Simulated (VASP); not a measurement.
## HgTe: single point with PBE

Crystal: HgTe.

```xyz
2
Lattice="3.7903 0.0000 0.0000 0.0000 3.7903 0.0000 0.0000 0.0000 3.7903" Properties=species:S:1:pos:R:3 pbc="T T T"
Hg    0.0000    0.0000    0.0000
Te    1.8952    1.8952    1.8952
```

```
Program                : VASP 6.6.1
Task                   : single point
Functional             : PBE
Potentials or basis    : VASP PAW PBE potentials, release 64 (Hg, Te)
Cutoff                 : 500 eV
k mesh                 : 4 × 4 × 4
Occupations            : methfessel-paxton, width 0.001 eV
Spin                   : no spin polarisation
Dipole correction      : no
Further INCAR settings : ALGO = Normal; EDIFF = 1e-06; NBANDS = 16
```

```json
{
  "Pressure": "0.7 GPa",
  "Band gap on the k mesh": "zero (bands 9 and 10 overlap by 1.55 eV)"
}
```

Levels at points of the mesh, in eV from the Fermi level:
```csv
k point,band 6,band 7,band 8,band 9,band 10,band 11,band 12,band 13
"(0.00, 0.00, 0.00)",-5.86,-2.02,-0.85,-0.85,-0.85,5.74,5.74,9.85
"(0.50, 0.00, 0.00)",-5.84,-5.15,0.68,0.68,2.58,3.19,5.80,5.80
"(0.50, 0.50, 0.00)",-5.61,-4.00,-4.00,-2.62,0.64,6.86,6.86,7.72
"(0.50, 0.50, 0.50)",-5.61,-1.45,-1.45,-1.45,-0.88,1.41,1.41,1.41
```

It took 9 s on 1 thread of Intel Xeon 8481C (shared host), peak memory 0.16 GiB.

Caveat: the k points lie up to 0.41 Å⁻¹ apart, too coarse for converged energies and pressures of a metal; the structure was generated, so it needn't be the stable form of HgTe; spin-orbit coupling is left out, which moves the levels of the heavy elements.
